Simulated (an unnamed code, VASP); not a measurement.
## Hg2O: VASP beside the unnamed code

```
CELL_PARAMETERS angstrom
3.42492 -3.49151 0.00000
3.42492 3.49151 0.00000
0.00000 0.00000 6.72590
ATOMIC_POSITIONS crystal
Hg 0.00000 0.00000 0.50000
Hg 0.00000 0.00000 0.00000
Hg 0.43343 0.56657 0.25000
Hg 0.56657 0.43343 0.75000
O 0.15915 0.84085 0.75000
O 0.84085 0.15915 0.25000
```

Change from the starting cell: species swapped into the Ag2S type (Cmc2_1, No. 36).

Alike in both runs: task relaxation of cell and atoms; functional PBE; k mesh 6 × 6 × 4; occupations gaussian, width 0.02 eV; no spin polarisation.

```csv
,VASP,unnamed code
version,VASP 6.6.1,unnamed code
potentials or method,"VASP PAW PBE potentials, release 64 (Hg, O)","scalar-relativistic, plane waves, PAW"
plane-wave cutoff (eV),600,420
valence electrons in the cell,60,92
```

The unnamed code gave:

| Property | Result |
| --- | --- |
| gap on the k mesh at the Fermi level, each at its own relaxed structure (eV) | 0.89 |
| relaxed volume (Å³/atom) | 28.24 |
| relaxed length of the cell vector where the two differ most in proportion (Å) | 5.021 |

Q: What did VASP give for the same quantities?

A: gap on the k mesh at the Fermi level, each at its own relaxed structure (eV): 0.71; relaxed volume (Å³/atom): 27.72; relaxed length of the cell vector where the two differ most in proportion (Å): 4.957.

VASP's potentials hold 60 valence electrons a cell and the unnamed code's 92, so a difference there can come from the potentials and not from the codes.

Spin-orbit coupling is off throughout.

Cost of the runs:

|  | VASP | unnamed code |
| --- | --- | --- |
| wall time | not given | 248 s |
| run on | 1 core | 1 thread |
| processor | Intel Xeon Platinum 8559C (Emerald Rapids) | Arm Neoverse V1 |
| launch command | `mpirun -np 1 vasp_std > vasp.out` | `dft run input.yaml --threads 1 --pin off --max-ram 2560MiB --backend cpu --events-out ev --progress --plain --runs-dir out` |

Each time is that of a single run on a shared host, so it is rough. The unnamed code's time covers its whole relaxation, of 12 steps. The unnamed code was a development build.
